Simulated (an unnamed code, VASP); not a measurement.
## Two plane-wave programs on Mo

The input INCAR:

```
PREC     = Accurate       # precision mode
ENCUT    = 520            # plane-wave cutoff, eV
EDIFF    = 1E-6           # SCF threshold, eV
ISMEAR   = -1             # smearing method
SIGMA    = 0.08           # smearing width, eV
LREAL    = F              # projectors in reciprocal space
LASPH    = T              # aspherical terms in the spheres
NELM     = 80             # most SCF steps
ALGO     = Normal         # electronic algorithm
ISIF     = 2              # what is computed and relaxed
LWAVE    = F              # write WAVECAR
LCHARG   = F              # write CHGCAR
GGA      = PE             # functional
NBANDS   = 51             # bands
```

File KPOINTS:

```
Automatic mesh
0
Gamma
  12 12 1
```

POSCAR

```
Mo
1.0
    3.1607300469      0.0000000000      0.0000000000
    0.0000000000      3.1607300469      0.0000000000
    0.0000000000      0.0000000000     23.9018000000
Mo
6
Direct
    0.2500000000      0.2500000000      0.3415197170
    0.7500000000      0.7500000000      0.3989621902
    0.2500000000      0.2500000000      0.4683481369
    0.7500000000      0.7500000000      0.5316519066
    0.2500000000      0.2500000000      0.6010377989
    0.7500000000      0.7500000000      0.6584802504
```

Input for the unnamed code:

```yaml
crystal:
  lattice:
    - [3.1607300469, 0.0, 0.0]
    - [0.0, 3.1607300469, 0.0]
    - [0.0, 0.0, 23.9018]
  atoms:
    - { symbol: Mo, position: [0.25, 0.25, 0.341519717] }
    - { symbol: Mo, position: [0.75, 0.75, 0.3989621902] }
    - { symbol: Mo, position: [0.25, 0.25, 0.4683481369] }
    - { symbol: Mo, position: [0.75, 0.75, 0.5316519066] }
    - { symbol: Mo, position: [0.25, 0.25, 0.6010377989] }
    - { symbol: Mo, position: [0.75, 0.75, 0.6584802504] }
kpoints:
  mp_grid: { grid: [12, 12, 1] }
scf:
  occupations: { method: fermi_dirac, width: 0.08 }
hamiltonian:
  xc: pbe
  pseudopotentials: { kind: paw }
output:
  forces: true
  stress: true
  eigenvalues: true
  core_levels:
    shells: { Mo: ["3d"] }
    counted_from: fermi_level
    add_spin: false
```

Alike in both runs: task single point; functional PBE; k mesh 12 × 12 × 1; occupations fermi-dirac, width 0.08 eV; no spin polarisation.

|  | VASP | unnamed code |
| --- | --- | --- |
| version | VASP 6.6.1 | unnamed code |
| potentials or method | VASP PAW PBE potentials, release 64 (Mo_sv) | PAW with the unnamed code's default frozen-core files, scalar-relativistic |
| plane-wave cutoff (eV) | 520 | 420 |
| valence electrons in the cell | 84 | 84 |

The unnamed code gave:

```
rms of the force components (eV/Å) : 0.000
```

Problem. Estimate VASP's values.

Solution. rms of the force components (eV/Å): 0.014.

Atom by atom the forces differ by 0.013 eV/Å (rms over components). The unnamed code's warnings: structure snapped to symmetry.

Cost of the runs:

|  | unnamed code | VASP |
| --- | --- | --- |
| wall time | 59 s | not given |
| run on | 2 threads | 1 core |
| processor | Intel Xeon Platinum 8488C (Sapphire Rapids) | AMD EPYC 9R45 (Zen 5) |
| launch command | `dft run input.yaml --threads 2 --pin off --max-ram 4096MiB --backend cpu --events-out ev --progress --plain --runs-dir out` | `mpirun -np 1 vasp_std > vasp.out` |

Each run was timed once on a host shared with other jobs, which can slow it. A run may also have computed things that aren't shown. The unnamed code was a development build.
